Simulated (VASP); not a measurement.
# H3Rh (P4_232) in VASP: single point with r2SCAN

Aim: the single point of H3Rh with r2SCAN.

Program: VASP 6.6.1. These are calculated values, not measurements. Logs are shortened: lines on timing, memory, paths and dates and some standing lists are left out, and cuts for length are marked.

## (1) The cell of the first run

The structure is cubic, space group P4_232 (No. 208). Conventional cell: a = 5.901 Å, b = 5.901 Å, c = 5.901 Å, α = 90.00°, β = 90.00°, γ = 90.00°. Within 2.8 Å of Rh (site symmetry 32) lie 6 H at 2.12 Å. H (site symmetry 2) has 1 H at 0.78 Å within 1.1 Å.

## (2) Single point, r2SCAN

Contents of POSCAR:

```
H3Rh
1.0
    5.9005180000      0.0000000000      0.0000000000
    0.0000000000      5.9005180000      0.0000000000
    0.0000000000      0.0000000000      5.9005180000
Rh H
4 12
Direct
    0.2500000000      0.2500000000      0.2500000000
    0.2500000000      0.7500000000      0.7500000000
    0.7500000000      0.7500000000      0.2500000000
    0.7500000000      0.2500000000      0.7500000000
    0.1840000000      0.5000000000      0.0000000000
    0.0000000000      0.6840000000      0.5000000000
    0.8160000000      0.5000000000      0.0000000000
    0.0000000000      0.3160000000      0.5000000000
    0.0000000000      0.1840000000      0.5000000000
    0.5000000000      0.0000000000      0.6840000000
    0.0000000000      0.8160000000      0.5000000000
    0.5000000000      0.0000000000      0.3160000000
    0.3160000000      0.5000000000      0.0000000000
    0.5000000000      0.0000000000      0.1840000000
    0.6840000000      0.5000000000      0.0000000000
    0.5000000000      0.0000000000      0.8160000000
```

Contents of INCAR.step1:

```
PREC = Accurate
ENCUT = 550
ISMEAR = -1
SIGMA = 0.1182
LREAL = False
LASPH = True
NELM = 120
NBANDS = 50
GGA = PE
ALGO = Normal
EDIFF = 1E-5
LWAVE = True
LCHARG = False
GGA_COMPAT = False
```

Contents of INCAR.step2:

```
PREC = Accurate
ENCUT = 550
EDIFF = 1E-6
ISMEAR = -1
SIGMA = 0.1182
LREAL = False
LASPH = True
NELM = 120
ALGO = Normal
ISIF = 2
LWAVE = False
LCHARG = False
METAGGA = R2SCAN
LMIXTAU = True
NBANDS = 50
ISTART = 1
GGA_COMPAT = False
```

Contents of KPOINTS:

```
regular mesh
0
Gamma
  6 6 6
```

Potentials or basis: VASP PAW PBE potentials, release 64 (Rh_pv, H).

Started as:

```
cat potpaw_PBE.64/Rh_pv/POTCAR potpaw_PBE.64/H/POTCAR > POTCAR
cp INCAR.step1 INCAR
mpirun -np 1 vasp_std > vasp.out
cp INCAR.step2 INCAR
mpirun -np 1 vasp_std > vasp.out
```

OUTCAR:

```text
PREC = Accurate
   ENCUT = 550
   EDIFF = 1E-6
   ISMEAR = -1
   LREAL = False
   LASPH = True
   NELM = 120
   ISIF = 2
   METAGGA = R2SCAN
   ISTART = 1

 ion  position               nearest neighbor table
   1  0.250  0.250  0.250-   5 2.12   8 2.12   9 2.12  12 2.12  13 2.12  14 2.12
   2  0.250  0.750  0.750-   5 2.12   6 2.12  10 2.12  11 2.12  13 2.12  16 2.12
   3  0.750  0.750  0.250-   6 2.12   7 2.12  11 2.12  12 2.12  14 2.12  15 2.12
   4  0.750  0.250  0.750-   7 2.12   8 2.12   9 2.12  10 2.12  15 2.12  16 2.12
   5  0.184  0.500  0.000-  13 0.78   2 2.12   1 2.12
   6  0.000  0.684  0.500-  11 0.78   3 2.12   2 2.12
   7  0.816  0.500  0.000-  15 0.78   4 2.12   3 2.12
   8  0.000  0.316  0.500-   9 0.78   4 2.12   1 2.12
   9  0.000  0.184  0.500-   8 0.78   4 2.12   1 2.12
  10  0.500  0.000  0.684-  16 0.78   4 2.12   2 2.12
  11  0.000  0.816  0.500-   6 0.78   3 2.12   2 2.12
  12  0.500  0.000  0.316-  14 0.78   3 2.12   1 2.12
  13  0.316  0.500  0.000-   5 0.78   2 2.12   1 2.12
  14  0.500  0.000  0.184-  12 0.78   3 2.12   1 2.12
  15  0.684  0.500  0.000-   7 0.78   4 2.12   3 2.12
  16  0.500  0.000  0.816-  10 0.78   4 2.12   2 2.12

  LATTYP: Found a simple cubic cell.
 ALAT       =     5.9005180000

  Lattice vectors:

 A1 = (   5.9005180000,   0.0000000000,   0.0000000000)
 A2 = (   0.0000000000,   5.9005180000,   0.0000000000)
 A3 = (   0.0000000000,   0.0000000000,   5.9005180000)

Analysis of symmetry for initial positions (statically):
=====================================================================
 Subroutine PRICEL returns:
 Original cell was already a primitive cell.

 Routine SETGRP: Setting up the symmetry group for a
 simple cubic supercell.

 Subroutine GETGRP returns: Found 24 space group operations
 (whereof 12 operations were pure point group operations)
 out of a pool of 48 trial point group operations.

The static configuration has the point symmetry T   .
 The point group associated with its full space group is O   .

Analysis of symmetry for dynamics (positions and initial velocities):
=====================================================================
 Subroutine PRICEL returns:
 Original cell was already a primitive cell.

 Routine SETGRP: Setting up the symmetry group for a
 simple cubic supercell.

 Subroutine GETGRP returns: Found 24 space group operations
 (whereof 12 operations were pure point group operations)
 out of a pool of 48 trial point group operations.

The dynamic configuration has the point symmetry T   .
 The point group associated with its full space group is O   .

 Subroutine INISYM returns: Found 24 space group operations
 (whereof 12 operations are pure point group operations),
 and found     1 'primitive' translations

----------------------------------------------------------------------------------------

                                     Primitive cell

  volume of cell :     205.4331

  direct lattice vectors                    reciprocal lattice vectors
     5.900518000  0.000000000  0.000000000     0.169476646  0.000000000  0.000000000
     0.000000000  5.900518000  0.000000000     0.000000000  0.169476646  0.000000000
     0.000000000  0.000000000  5.900518000     0.000000000  0.000000000  0.169476646

  length of vectors
     5.900518000  5.900518000  5.900518000     0.169476646  0.169476646  0.169476646

  position of ions in fractional coordinates (direct lattice)
     0.250000000  0.250000000  0.250000000
     0.250000000  0.750000000  0.750000000
     0.750000000  0.750000000  0.250000000
     0.750000000  0.250000000  0.750000000
     0.184000000  0.500000000  0.000000000
     0.000000000  0.684000000  0.500000000
[... 8 lines left out ...]
     0.684000000  0.500000000  0.000000000
     0.500000000  0.000000000  0.816000000

  ion indices of the primitive-cell ions
   primitive index   ion index
                 1           1
                 2           2
                 3           3
                 4           4
                 5           5
                 6           6
[... 8 lines left out ...]
                15          15
                16          16

----------------------------------------------------------------------------------------

 KPOINTS: regular mesh

Automatic generation of k-mesh.
 Grid dimensions read from file:
 generate k-points for:    6    6    6

 Generating k-lattice:

  Cartesian coordinates                     Fractional coordinates (reciprocal lattice)
     0.028246108  0.000000000  0.000000000     0.166666667  0.000000000  0.000000000
     0.000000000  0.028246108  0.000000000     0.000000000  0.166666667  0.000000000
     0.000000000  0.000000000  0.028246108     0.000000000  0.000000000  0.166666667

  Length of vectors
     0.028246108  0.028246108  0.028246108

  Shift w.r.t. Gamma in fractional coordinates (k-lattice)
     0.000000000  0.000000000  0.000000000

 Subroutine IBZKPT returns following result:
 ===========================================

 Found     20 irreducible k-points:

 Following reciprocal coordinates:
            Coordinates               Weight
  0.000000  0.000000  0.000000      1.000000
  0.166667  0.000000  0.000000      6.000000
  0.333333  0.000000  0.000000      6.000000
  0.500000  0.000000  0.000000      3.000000
  0.166667  0.166667  0.000000     12.000000
  0.333333  0.166667  0.000000     24.000000
[... 12 lines left out ...]
  0.500000  0.500000  0.333333      6.000000
  0.500000  0.500000  0.500000      1.000000
   k-points           NKPTS =     20   k-points in BZ     NKDIM =     20   number of bands    NBANDS=     50
   number of dos      NEDOS =    301   number of ions     NIONS =     16
   total plane-waves  NPLWV = 110592
   dimension x,y,z NGX =    48 NGY =   48 NGZ =   48
   dimension x,y,z NGXF=    96 NGYF=   96 NGZF=   96
   ions per type =               4  12
   NGX,Y,Z   is equivalent  to a cutoff of  13.52, 13.52, 13.52 a.u.
   NGXF,Y,Z  is equivalent  to a cutoff of  27.05, 27.05, 27.05 a.u.
 SYSTEM =  unknown system
   PREC   = accura    normal or accurate (medium, high low for compatibility)
   ISTART =      1    job   : 0-new  1-cont  2-samecut
   ICHARG =      0    charge: 1-file 2-atom 10-const
   ISPIN  =      1    spin polarized calculation?
   LNONCOLLINEAR =      F non collinear calculations
   LSORBIT =      F    spin-orbit coupling
   LASPH  =      T    aspherical Exc in radial PAW
   ENCUT  =  550.0 eV  40.42 Ry    6.36 a.u.  11.28 11.28 11.28*2*pi/ulx,y,z
   NELM   =    120;   NELMIN=  2; NELMDL=  0     # of ELM steps
   EDIFF  = 0.1E-05   stopping-criterion for ELM
   LREAL  =      F    real-space projection
   EDIFFG = 0.1E-04   stopping-criterion for IOM
   NSW    =      0    number of steps for IOM
   IBRION =     -1    ionic relax: 0-MD 1-quasi-New 2-CG
   NFREE  =      0    steps in history (QN), initial steepest desc. (CG)
   ISIF   =      2    stress and relaxation
   ISYM   =      2    0-nonsym 1-usesym 2-fastsym
   POTIM  = 0.5000    time-step for ionic-motion
   TEBEG  =    0.0;   TEEND  =   0.0 temperature during run
   PSTRESS=    0.0 pullay stress
   NELECT =      72.0000    total number of electrons
   NUPDOWN=      -1.0000    fix difference up-down
   EMIN   =  10.00;   EMAX   =-10.00  energy-range for DOS
   EFERMI =   0.00;   METHOD = LEGACY
   ISMEAR =    -1;   SIGMA  =   0.12  broadening in eV -4-tet -1-fermi 0-gaus
   EFERMI_NEDOS =   21; number of points for ismear=-14 and -15
   IALGO  =     38    algorithm
   IMIX   =      4    mixing-type and parameters
     AMIX     =   0.40;   BMIX     =  1.00
     AMIX_MAG =   1.60;   BMIX_MAG =  1.00
  volume/ion in A,a.u.               =      12.84        86.65
  Fermi-wavevector in a.u.,A,eV,Ry     =   1.154238  2.181194 18.126584  1.332266
  Thomas-Fermi vector in A             =   2.290876
   LORBIT       =      0    0 simple, 1 ext, 2 COOP (PROOUT), +10 PAW based schemes
   METAGGA = R2SCAN    functional components
   LHFCALC =     F    Hartree Fock is set to
   AEXX    =    0.0000 exact exchange contribution
   IVDW    =     0    specifies the selected vdW correction
   LEPSILON=     F    determine dielectric tensor
   LRPA    =     F    only Hartree local field effects (RPA)
 non-spin polarized calculation
  energy-cutoff  :      550.00
  volume of cell :      205.43
 maximum number of plane-waves:      6062
 NGX is ok and might be reduce to    48

 number of electron      72.0000015 magnetization

 Free energy of the ion-electron system (eV)
  ---------------------------------------------------
  ext. energy  EPLUGINS =         0.00000000
  ---------------------------------------------------
  free energy    TOTEN  =      -123.15876154 eV

  energy without entropy =     -122.55993541  energy(sigma->0) =     -122.85934848

 E-fermi :   0.8907     XC(G=0):  -8.6451

 val. band max:        0.8827554984   @ k =   0.1667   0.1667   0.0000
 cond. band min:       0.8993485244   @ k =   0.3333   0.3333   0.0000
 fundamental gap:      0.0165930260
 Fermi energy:         0.8906665277

 k-point     1 :       0.0000    0.0000    0.0000
  band No.  band energies     occupation
      1     -45.4046      2.00000
      2     -45.4046      2.00000
      3     -45.4019      2.00000
      4     -45.4019      2.00000
      5     -45.4019      2.00000
      6     -45.3995      2.00000
[... 40 lines left out ...]
     47       6.8912      0.00000
     48       6.8912      0.00000

 k-point     2 :       0.1667    0.0000    0.0000
  band No.  band energies     occupation
      1     -45.4044      2.00000
      2     -45.4043      2.00000
      3     -45.4022      2.00000
      4     -45.4020      2.00000
      5     -45.4014      2.00000
      6     -45.3998      2.00000
[... 910 lines left out ...]
 k-point    20 :       0.5000    0.5000    0.5000
  band No.  band energies     occupation
      1     -45.4044      2.00000
      2     -45.4044      2.00000
      3     -45.4044      2.00000
      4     -45.4004      2.00000
      5     -45.4004      2.00000
      6     -45.4004      2.00000
[... 40 lines left out ...]
     47       8.0619      0.00000
     48       8.0619      0.00000
 [bands above 48 left out]

------------------------ aborting loop because EDIFF is reached ----------------------------------------

  FORCE on cell =-STRESS in cart. coord.  units (eV):
  Direction    XX          YY          ZZ          XY          YZ          ZX
  --------------------------------------------------------------------------------------
  -------------------------------------------------------------------------------------
  Total      -11.1380612    -11.1380612    -11.1380612      0.0000000      0.0000000      0.0000000
  in kB      -86.8659883    -86.8659883    -86.8659883      0.0000000      0.0000000      0.0000000
  external PRESSURE =     -86.8659883 kB  Pullay stress =       0.0000000 kB

 VOLUME and BASIS-vectors are now :
 -----------------------------------------------------------------------------
  energy-cutoff  :      550.00
  volume of cell :      205.43
      direct lattice vectors                 reciprocal lattice vectors
     5.900518000  0.000000000  0.000000000     0.169476646  0.000000000  0.000000000
     0.000000000  5.900518000  0.000000000     0.000000000  0.169476646  0.000000000
     0.000000000  0.000000000  5.900518000     0.000000000  0.000000000  0.169476646

 POSITION                                       TOTAL-FORCE (eV/Angst)
 -----------------------------------------------------------------------------------
      1.47513      1.47513      1.47513         0.000000      0.000000      0.000000
      1.47513      4.42539      4.42539         0.000000      0.000000      0.000000
      4.42539      4.42539      1.47513         0.000000      0.000000      0.000000
      4.42539      1.47513      4.42539         0.000000      0.000000      0.000000
      1.08570      2.95026      0.00000        -1.293137      0.000000      0.000000
      0.00000      4.03595      2.95026         0.000000     -1.293137      0.000000
[... 8 lines left out ...]
      4.03595      2.95026      0.00000        -1.293137      0.000000      0.000000
      2.95026      0.00000      4.81482         0.000000      0.000000      1.293137
 -----------------------------------------------------------------------------------
    total drift:                                0.000000     -0.000000      0.000000

  FREE ENERGIE OF THE ION-ELECTRON SYSTEM (eV)
  ---------------------------------------------------
  free  energy   TOTEN  =      -123.1587615416 eV

  energy  without entropy=     -122.5599354128  energy(sigma->0) =     -122.85934848
```

It took 22 min on 1 thread of Intel Xeon 8259CL, shared host; peak memory 0.46 GiB.

What came out:

```
Free energy            : -123.1588 eV
Pressure               : -8.7 GPa
Largest force          : 1.293 eV/Å
Band gap on the k mesh : zero (bands 36 and 37 overlap by 0.19 eV)
```

Forces in eV/Å, atoms in the order of the input:
```
Rh   0.000  0.000  0.000
Rh   0.000  0.000  0.000
Rh   0.000  0.000  0.000
Rh   0.000  0.000  0.000
H   -1.293  0.000  0.000
H    0.000 -1.293  0.000
H    1.293  0.000  0.000
H    0.000  1.293  0.000
H    0.000 -1.293  0.000
H    0.000  0.000 -1.293
H    0.000  1.293  0.000
H    0.000  0.000  1.293
H    1.293  0.000  0.000
H    0.000  0.000 -1.293
H   -1.293  0.000  0.000
H    0.000  0.000  1.293
```

Levels at points of the mesh, in eV from the Fermi level:
```csv
k point,band 32,band 33,band 34,band 35,band 36,band 37,band 38,band 39,band 40,band 41
"(0.00, 0.00, 0.00)",-0.50,-0.39,-0.39,-0.39,-0.08,-0.08,-0.08,1.33,2.55,2.55
"(0.50, 0.00, 0.00)",-0.57,-0.56,-0.45,-0.26,-0.26,0.13,0.27,1.95,2.01,2.01
"(0.50, 0.50, 0.00)",-0.61,-0.42,-0.42,-0.31,-0.13,0.09,0.23,2.02,2.02,2.85
"(0.50, 0.50, 0.50)",-0.60,-0.42,-0.42,-0.42,0.11,0.11,0.11,0.75,1.34,3.23
```

Caveat: the cell stands under tension; the PAW data sets were made with another functional, which shifts forces and pressure a little.
